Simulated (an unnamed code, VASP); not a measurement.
**Two plane-wave programs on HgTe**

```
Hg Te
1.0
     2.96643   -3.47839    0.00000
     2.96643    3.47839    0.00000
     0.00000    0.00000    5.87818
Hg Te
2 2
Direct
  0.35891 0.69502 0.75000
  0.66806 0.33194 0.25000
  0.77075 0.22925 0.75000
  0.22925 0.77075 0.25000
```

Alike in both runs: task single point; functional PBE; k mesh 10 × 10 × 8; occupations gaussian, width 0.15 eV; no spin polarisation.

|  | VASP | unnamed code |
| --- | --- | --- |
| version | VASP 6.6.1 | unnamed code |
| potentials or method | VASP PAW PBE potentials, release 64 (Hg, Te), cutoff 520 eV | scalar-relativistic, plane waves, PAW |
| valence electrons in the cell | 36 | 72 |

|  | VASP | unnamed code | unnamed code less VASP |
| --- | --- | --- | --- |
| gap on the k mesh at the Fermi level (eV) | none | none | - |
| pressure (GPa) | 0.3 | 0.3 | -0.07 |
| traceless stress, the component that is largest in VASP (GPa) | 0.53 | 0.52 | -0.020 |
| rms of the force components (eV/Å) | 0.194 | 0.190 | -0.0033 |

Atom by atom the forces differ by 0.005 eV/Å (rms over components). A gap of «none» marks a metal or a gap that the smearing closes. VASP's potentials hold 36 valence electrons a cell and the unnamed code's 72, so a difference there can come from the potentials and not from the codes.

Spin-orbit coupling is off throughout.

How long it took:

|  | VASP | unnamed code |
| --- | --- | --- |
| wall time | not given | 28 s |
| run on | 1 core | 1 thread |
| processor | Intel Xeon Platinum 8488C (Sapphire Rapids) | AMD EPYC 9R45 (Zen 5) |
| launch command | `mpirun -np 1 vasp_std > vasp.out` | `dft run input.yaml --threads 1 --pin off --max-ram 2560MiB --backend cpu --events-out ev --progress --plain --runs-dir out` |

Each time is that of a single run on a shared host, so it is rough. A run may also have computed things that aren't shown. The unnamed code was a development build. These times show the scale of the cost.
